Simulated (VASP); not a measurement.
# Ta2S (P4/mmm) in VASP: settings compared

Aim: see how the results for Ta2S move with the level of theory and the settings. Levels: PBE-based screened hybrid with 15 % exact exchange, PBE-based screened hybrid with 20 % exact exchange. Tasks: single point.

Everything below comes from runs of VASP 6.6.1. Logs are shortened: lines on timing, memory, paths and dates and some standing lists are left out, and cuts for length are marked.

### Step 1. The cell of the first run

Symmetry: P4/mmm, No. 123, tetragonal system. The conventional cell has a = 2.805 Å, b = 2.805 Å, c = 7.534 Å, α = 90.00°, β = 90.00°, γ = 90.00°. Ta (site symmetry 4mm) has 1 S at 2.37 Å and 5 Ta at 2.80 Å within 3.1 Å. S (site symmetry 4/mmm) has 2 Ta at 2.37 Å and 4 S at 2.80 Å within 3.1 Å.

### Step 2. Single point, PBE-based screened hybrid with 15 % exact exchange

Input file POSCAR:

```
Ta2S
1.0
    2.8048100000      0.0000000000      0.0000000000
    0.0000000000      2.8048100000      0.0000000000
    0.0000000000      0.0000000000      7.5337200000
Ta S
2 1
Direct
    0.5000000000      0.5000000000      0.1859300000
    0.5000000000      0.5000000000      0.8140700000
    0.5000000000      0.5000000000      0.5000000000
```

Input file INCAR.step1:

```
PREC = Accurate
ENCUT = 520
EDIFF = 1E-5
ISMEAR = -1
SIGMA = 0.05
LREAL = False
LASPH = True
NELM = 60
ALGO = Normal
ISIF = 2
LWAVE = True
LCHARG = False
NBANDS = 21
GGA = PE
```

Input file INCAR.step2:

```
PREC = Accurate
ENCUT = 520
EDIFF = 1E-7
ISMEAR = -1
SIGMA = 0.05
LREAL = False
LASPH = True
NELM = 60
ALGO = Normal
ISIF = 2
LWAVE = False
LCHARG = False
GGA = PE
LHFCALC = True
AEXX = 0.15
HFSCREEN = 0.2
PRECFOCK = Normal
NBANDS = 21
ISTART = 1
```

Input file KPOINTS:

```
Automatic mesh
0
Gamma
  5 5 2
```

Potentials or basis: VASP PAW PBE potentials, release 64 (Ta_pv, S).

Command:

```console
$ cat potpaw_PBE.64/Ta_pv/POTCAR potpaw_PBE.64/S/POTCAR > POTCAR
$ cp INCAR.step1 INCAR
$ mpirun -np 1 vasp_std > vasp.out
$ cp INCAR.step2 INCAR
$ mpirun -np 1 vasp_std > vasp.out
```

OUTCAR:

```text
PREC = Accurate
   ENCUT = 520
   EDIFF = 1E-7
   ISMEAR = -1
   LREAL = False
   LASPH = True
   NELM = 60
   ISIF = 2
   GGA = PE
   LHFCALC = True
   AEXX = 0.15
   HFSCREEN = 0.2
   PRECFOCK = Normal
   ISTART = 1

 ion  position               nearest neighbor table
   1  0.500  0.500  0.186-   3 2.37   2 2.80
   2  0.500  0.500  0.814-   3 2.37   1 2.80
   3  0.500  0.500  0.500-   1 2.37   2 2.37

  LATTYP: Found a simple tetragonal cell.
 ALAT       =     2.8048100000
 C/A-ratio  =     2.6860001212

  Lattice vectors:

 A1 = (   2.8048100000,   0.0000000000,   0.0000000000)
 A2 = (   0.0000000000,   2.8048100000,   0.0000000000)
 A3 = (   0.0000000000,   0.0000000000,   7.5337200000)

Analysis of symmetry for initial positions (statically):
=====================================================================
 Subroutine PRICEL returns:
 Original cell was already a primitive cell.

 Routine SETGRP: Setting up the symmetry group for a
 simple tetragonal supercell.

 Subroutine GETGRP returns: Found 16 space group operations
 (whereof 16 operations were pure point group operations)
 out of a pool of 16 trial point group operations.

The static configuration has the point symmetry D_4h.

Analysis of symmetry for dynamics (positions and initial velocities):
=====================================================================
 Subroutine PRICEL returns:
 Original cell was already a primitive cell.

 Routine SETGRP: Setting up the symmetry group for a
 simple tetragonal supercell.

 Subroutine GETGRP returns: Found 16 space group operations
 (whereof 16 operations were pure point group operations)
 out of a pool of 16 trial point group operations.

The dynamic configuration has the point symmetry D_4h.

 Subroutine INISYM returns: Found 16 space group operations
 (whereof 16 operations are pure point group operations),
 and found     1 'primitive' translations

----------------------------------------------------------------------------------------

                                     Primitive cell

  volume of cell :      59.2675

  direct lattice vectors                    reciprocal lattice vectors
     2.804810000  0.000000000  0.000000000     0.356530389  0.000000000  0.000000000
     0.000000000  2.804810000  0.000000000     0.000000000  0.356530389  0.000000000
     0.000000000  0.000000000  7.533720000     0.000000000  0.000000000  0.132736550

  length of vectors
     2.804810000  2.804810000  7.533720000     0.356530389  0.356530389  0.132736550

  position of ions in fractional coordinates (direct lattice)
     0.500000000  0.500000000  0.185930000
     0.500000000  0.500000000  0.814070000
     0.500000000  0.500000000  0.500000000

  ion indices of the primitive-cell ions
   primitive index   ion index
                 1           1
                 2           2
                 3           3

----------------------------------------------------------------------------------------

 KPOINTS: Automatic mesh

Automatic generation of k-mesh.
 Grid dimensions read from file:
 generate k-points for:    5    5    2

 Generating k-lattice:

  Cartesian coordinates                     Fractional coordinates (reciprocal lattice)
     0.071306078  0.000000000  0.000000000     0.200000000  0.000000000  0.000000000
     0.000000000  0.071306078  0.000000000     0.000000000  0.200000000  0.000000000
     0.000000000  0.000000000  0.066368275     0.000000000  0.000000000  0.500000000

  Length of vectors
     0.071306078  0.071306078  0.066368275

  Shift w.r.t. Gamma in fractional coordinates (k-lattice)
     0.000000000  0.000000000  0.000000000

 Subroutine IBZKPT returns following result:
 ===========================================

 Found     12 irreducible k-points:

 Following reciprocal coordinates:
            Coordinates               Weight
  0.000000  0.000000  0.000000      1.000000
  0.200000  0.000000  0.000000      4.000000
  0.400000  0.000000  0.000000      4.000000
  0.200000  0.200000  0.000000      4.000000
  0.400000  0.200000  0.000000      8.000000
  0.400000  0.400000  0.000000      4.000000
  0.000000  0.000000  0.500000      1.000000
  0.200000  0.000000  0.500000      4.000000
  0.400000  0.000000  0.500000      4.000000
  0.200000  0.200000  0.500000      4.000000
  0.400000  0.200000  0.500000      8.000000
  0.400000  0.400000  0.500000      4.000000
   k-points           NKPTS =     12   k-points in BZ     NKDIM =     50   number of bands    NBANDS=     21
   number of dos      NEDOS =    301   number of ions     NIONS =      3
   total plane-waves  NPLWV =  32256
   dimension x,y,z NGX =    24 NGY =   24 NGZ =   56
   dimension x,y,z NGXF=    48 NGYF=   48 NGZF=  112
   ions per type =               2   1
   NGX,Y,Z   is equivalent  to a cutoff of  14.23, 14.23, 12.36 a.u.
   NGXF,Y,Z  is equivalent  to a cutoff of  28.45, 28.45, 24.71 a.u.
 SYSTEM =  unknown system
   PREC   = accura    normal or accurate (medium, high low for compatibility)
   ISTART =      1    job   : 0-new  1-cont  2-samecut
   ICHARG =      0    charge: 1-file 2-atom 10-const
   ISPIN  =      1    spin polarized calculation?
   LNONCOLLINEAR =      F non collinear calculations
   LSORBIT =      F    spin-orbit coupling
   LASPH  =      T    aspherical Exc in radial PAW
   ENCUT  =  520.0 eV  38.22 Ry    6.18 a.u.   5.22  5.22 14.01*2*pi/ulx,y,z
   NELM   =     60;   NELMIN=  2; NELMDL=  0     # of ELM steps
   EDIFF  = 0.1E-06   stopping-criterion for ELM
   LREAL  =      F    real-space projection
   EDIFFG = 0.1E-05   stopping-criterion for IOM
   NSW    =      0    number of steps for IOM
   IBRION =     -1    ionic relax: 0-MD 1-quasi-New 2-CG
   NFREE  =      0    steps in history (QN), initial steepest desc. (CG)
   ISIF   =      2    stress and relaxation
   ISYM   =      3    0-nonsym 1-usesym 2-fastsym
   POTIM  = 0.5000    time-step for ionic-motion
   TEBEG  =    0.0;   TEEND  =   0.0 temperature during run
   PSTRESS=    0.0 pullay stress
   NELECT =      28.0000    total number of electrons
   NUPDOWN=      -1.0000    fix difference up-down
   EMIN   =  10.00;   EMAX   =-10.00  energy-range for DOS
   EFERMI =   0.00;   METHOD = LEGACY
   ISMEAR =    -1;   SIGMA  =   0.05  broadening in eV -4-tet -1-fermi 0-gaus
   EFERMI_NEDOS =   21; number of points for ismear=-14 and -15
   IALGO  =     38    algorithm
   IMIX   =      1    mixing-type and parameters
     AMIX     =   0.40;   BMIX     =  1.00
     AMIX_MAG =   1.60;   BMIX_MAG =  1.00
  volume/ion in A,a.u.               =      19.76       133.32
  Fermi-wavevector in a.u.,A,eV,Ry     =   1.275035  2.409466 22.119180  1.625714
  Thomas-Fermi vector in A             =   2.407770
   LORBIT       =      0    0 simple, 1 ext, 2 COOP (PROOUT), +10 PAW based schemes
   GGA     = PE    functional components
   LHFCALC =     T    Hartree Fock is set to
   PRECFOCK=normal    Normal, Fast or Accurate (Low or Medium for compatibility)
   ENCUT4O =  -1.0   cutoff for four orbital integrals eV
   NKREDX  =     1    reduce k-point grid by
   NKREDY  =     1    reduce k-point grid by
   NKREDZ  =     1    reduce k-point grid by
   AEXX    =    0.1500 exact exchange contribution
   HFSCREEN=    0.2000 screening length (either q_TF or 0.3 A-1)
   HFSCREENC=   0.2000 screening length for correlation (either q_TF or 0.3 A-1)
   ENCUTFOCK=  -1.0 apply spherical cutoff to Coloumb kernel
   IVDW    =     0    specifies the selected vdW correction
   LEPSILON=     F    determine dielectric tensor
   LRPA    =     F    only Hartree local field effects (RPA)
 non-spin polarized calculation
  energy-cutoff  :      520.00
  volume of cell :       59.27
 maximum number of plane-waves:      1612
 NGX is ok and might be reduce to    24
  NGX = 16; NGY = 16; NGZ = 48

 number of electron      28.0000003 magnetization

 Free energy of the ion-electron system (eV)
  ---------------------------------------------------
  ext. energy  EPLUGINS =         0.00000000
  ---------------------------------------------------
  free energy    TOTEN  =       -27.92313786 eV

  energy without entropy =      -27.89726294  energy(sigma->0) =      -27.91020040

 E-fermi :   5.1548     XC(G=0): -10.1588

 val. band max:        5.1398399784   @ k =   0.4000   0.2000   0.0000
 cond. band min:       5.1797629616   @ k =   0.0000   0.0000   0.5000
 fundamental gap:      0.0399229832
 Fermi energy:         5.1548435622

 k-point     1 :       0.0000    0.0000    0.0000
  band No.  band energies     occupation
      1     -31.1809      2.00000
      2     -30.6565      2.00000
      3     -30.0678      2.00000
      4     -30.0678      2.00000
      5     -30.0225      2.00000
      6     -30.0225      2.00000
[... 13 lines left out ...]
     20       9.6841      0.00000
     21      11.3248      0.00000

 k-point     2 :       0.2000    0.0000    0.0000
  band No.  band energies     occupation
      1     -31.1342      2.00000
      2     -30.6210      2.00000
      3     -30.4406      2.00000
      4     -30.3835      2.00000
      5     -30.0375      2.00000
      6     -29.9929      2.00000
[... 13 lines left out ...]
     20       9.9115      0.00000
     21      10.1885      0.00000

 k-point     3 :       0.4000    0.0000    0.0000
  band No.  band energies     occupation
      1     -31.0573      2.00000
      2     -31.0063      2.00000
      3     -30.9332      2.00000
      4     -30.5612      2.00000
      5     -29.9879      2.00000
      6     -29.9450      2.00000
[... 13 lines left out ...]
     20       9.7450      0.00000
     21      10.0565      0.00000

 k-point     4 :       0.2000    0.2000    0.0000
  band No.  band energies     occupation
      1     -31.0888      2.00000
      2     -30.5861      2.00000
      3     -30.4190      2.00000
      4     -30.3874      2.00000
      5     -30.3616      2.00000
      6     -30.3329      2.00000
[... 13 lines left out ...]
     20       8.0893      0.00000
     21       8.5374      0.00000

 k-point     5 :       0.4000    0.2000    0.0000
  band No.  band energies     occupation
      1     -31.0142      2.00000
      2     -30.9580      2.00000
      3     -30.8868      2.00000
      4     -30.5275      2.00000
      5     -30.3415      2.00000
      6     -30.2875      2.00000
[... 13 lines left out ...]
     20       9.4754      0.00000
     21      10.2767      0.00000

 k-point     6 :       0.4000    0.4000    0.0000
  band No.  band energies     occupation
      1     -30.9431      2.00000
      2     -30.8838      2.00000
      3     -30.8734      2.00000
      4     -30.8150      2.00000
      5     -30.8047      2.00000
      6     -30.4714      2.00000
[... 13 lines left out ...]
     20      10.6014      0.00000
     21      10.6509      0.00000

 k-point     7 :       0.0000    0.0000    0.5000
  band No.  band energies     occupation
      1     -31.1730      2.00000
      2     -30.6666      2.00000
      3     -30.0674      2.00000
      4     -30.0674      2.00000
      5     -30.0230      2.00000
      6     -30.0230      2.00000
[... 13 lines left out ...]
     20      10.8681      0.00000
     21      11.3314      0.00000

 k-point     8 :       0.2000    0.0000    0.5000
  band No.  band energies     occupation
      1     -31.1267      2.00000
      2     -30.6304      2.00000
      3     -30.4404      2.00000
      4     -30.3837      2.00000
      5     -30.0372      2.00000
      6     -29.9931      2.00000
[... 13 lines left out ...]
     20      10.0700      0.00000
     21      10.1288      0.00000

 k-point     9 :       0.4000    0.0000    0.5000
  band No.  band energies     occupation
      1     -31.0506      2.00000
      2     -31.0069      2.00000
      3     -30.9328      2.00000
      4     -30.5696      2.00000
      5     -29.9878      2.00000
      6     -29.9451      2.00000
[... 13 lines left out ...]
     20       8.6157      0.00000
     21      10.1821      0.00000

 k-point    10 :       0.2000    0.2000    0.5000
  band No.  band energies     occupation
      1     -31.0819      2.00000
      2     -30.5947      2.00000
      3     -30.4187      2.00000
      4     -30.3870      2.00000
      5     -30.3617      2.00000
      6     -30.3333      2.00000
[... 13 lines left out ...]
     20       8.6571      0.00000
     21       9.5685      0.00000

 k-point    11 :       0.4000    0.2000    0.5000
  band No.  band energies     occupation
      1     -31.0079      2.00000
      2     -30.9582      2.00000
      3     -30.8867      2.00000
      4     -30.5352      2.00000
      5     -30.3410      2.00000
      6     -30.2880      2.00000
[... 13 lines left out ...]
     20       9.4454      0.00000
     21      10.2141      0.00000

 k-point    12 :       0.4000    0.4000    0.5000
  band No.  band energies     occupation
      1     -30.9370      2.00000
      2     -30.8832      2.00000
      3     -30.8729      2.00000
      4     -30.8154      2.00000
      5     -30.8052      2.00000
      6     -30.4784      2.00000
[... 13 lines left out ...]
     20      10.4927      0.00000
     21      10.7706      0.00000

------------------------ aborting loop because EDIFF is reached ----------------------------------------

  FORCE on cell =-STRESS in cart. coord.  units (eV):
  Direction    XX          YY          ZZ          XY          YZ          ZX
  --------------------------------------------------------------------------------------
  -------------------------------------------------------------------------------------
  Total       -1.1360061     -1.1360061      1.6658838      0.0000000      0.0000000     -0.0000000
  in kB      -30.7096512    -30.7096512     45.0338340      0.0000000      0.0000000     -0.0000000
  external PRESSURE =      -5.4618228 kB  Pullay stress =       0.0000000 kB

 VOLUME and BASIS-vectors are now :
 -----------------------------------------------------------------------------
  energy-cutoff  :      520.00
  volume of cell :       59.27
      direct lattice vectors                 reciprocal lattice vectors
     2.804810000  0.000000000  0.000000000     0.356530389  0.000000000  0.000000000
     0.000000000  2.804810000  0.000000000     0.000000000  0.356530389  0.000000000
     0.000000000  0.000000000  7.533720000     0.000000000  0.000000000  0.132736550

 POSITION                                       TOTAL-FORCE (eV/Angst)
 -----------------------------------------------------------------------------------
      1.40240      1.40240      1.40074        -0.000000      0.000000     -0.556552
      1.40240      1.40240      6.13298         0.000000      0.000000      0.556552
      1.40240      1.40240      3.76686         0.000000      0.000000      0.000000
 -----------------------------------------------------------------------------------
    total drift:                               -0.000000      0.000000      0.000000

  FREE ENERGIE OF THE ION-ELECTRON SYSTEM (eV)
  ---------------------------------------------------
  free  energy   TOTEN  =       -27.9231378589 eV

  energy  without entropy=      -27.8972629404  energy(sigma->0) =      -27.91020040
```

Run time: 25 min. Hardware: 1 thread of Intel Xeon Platinum 8488C (Sapphire Rapids), shared host; peak memory 0.29 GiB.

Results:

| Item | Value |
| --- | --- |
| Free energy | -27.9231 eV |
| Pressure | -0.5 GPa |
| Largest force | 0.557 eV/Å |
| Band gap on the k mesh | zero (bands 14 and 15 overlap by 1.16 eV) |

Forces on the atoms (eV/Å):
```
Ta   0.000  0.000 -0.557
Ta   0.000  0.000  0.557
S    0.000  0.000  0.000
```

Caveat: the k points lie up to 0.45 Å⁻¹ apart, too coarse for converged energies and pressures of a metal; the PAW data sets were made with another functional, which shifts forces and pressure a little; spin-orbit coupling is left out, which moves the levels of the heavy elements.

### Step 3. Single point, PBE-based screened hybrid with 20 % exact exchange

POSCAR is that of step 2.

Input file INCAR.step1:

```
SYSTEM = Ta2S
PREC = Accurate
ENCUT = 520
EDIFF = 1E-5
ISMEAR = -1
SIGMA = 0.05
LREAL = .FALSE.
LASPH = .TRUE.
NELM = 80
ALGO = Normal
ISIF = 2
LWAVE = .TRUE.
LCHARG = .FALSE.
NBANDS = 21
GGA = PE
```

Input file INCAR.step2:

```
SYSTEM = Ta2S
PREC = Accurate
ENCUT = 520
EDIFF = 1E-7
ISMEAR = -1
SIGMA = 0.05
LREAL = .FALSE.
LASPH = .TRUE.
NELM = 80
ALGO = Normal
ISIF = 2
LWAVE = .FALSE.
LCHARG = .FALSE.
GGA = PE
LHFCALC = .TRUE.
AEXX = 0.2
HFSCREEN = 0.2
PRECFOCK = Normal
NBANDS = 21
ISTART = 1
```

Input file KPOINTS:

```
regular mesh
0
G
  5 5 2
  0 0 0
```

Potentials or basis: VASP PAW PBE potentials, release 64 (Ta_pv, S).

Command:

```console
$ cat potpaw_PBE.64/Ta_pv/POTCAR potpaw_PBE.64/S/POTCAR > POTCAR
$ cp INCAR.step1 INCAR
$ mpirun -np 1 vasp_std > vasp.out
$ cp INCAR.step2 INCAR
$ mpirun -np 1 vasp_std > vasp.out
```

Run time: 15 min. Hardware: 1 thread of Intel Xeon Platinum 8488C (Sapphire Rapids), shared host; peak memory 0.29 GiB.

It converged, with:

| Property | Result |
| --- | --- |
| Free energy | -28.7692 eV |
| Pressure | -1.3 GPa |
| Largest force | 0.526 eV/Å |
| Band gap on the k mesh | zero (bands 14 and 15 overlap by 1.25 eV) |

Forces on the atoms (eV/Å):
```
Ta   0.000  0.000 -0.526
Ta   0.000  0.000  0.526
S    0.000  0.000  0.000
```

Stress tensor (GPa, compression positive):
```
-3.70  0.00  0.00
 0.00 -3.70  0.00
 0.00  0.00  3.64
```

Levels at points of the mesh, in eV from the Fermi level:
| k point | band 12 | band 13 | band 14 | band 15 | band 16 | band 17 |
| --- | --- | --- | --- | --- | --- | --- |
| (0.00, 0.00, 0.00) | -2.27 | -2.25 | -0.11 | -0.11 | 4.12 | 4.12 |
| (0.00, 0.00, 0.50) | -2.29 | -1.50 | 0.03 | 0.03 | 2.97 | 2.97 |

Caveat: the k points lie up to 0.45 Å⁻¹ apart, too coarse for converged energies and pressures of a metal; the PAW data sets were made with another functional, which shifts forces and pressure a little; spin-orbit coupling is left out, which moves the levels of the heavy elements.

The gap in the log of VASP goes by the Fermi energy; the results here count the filled bands.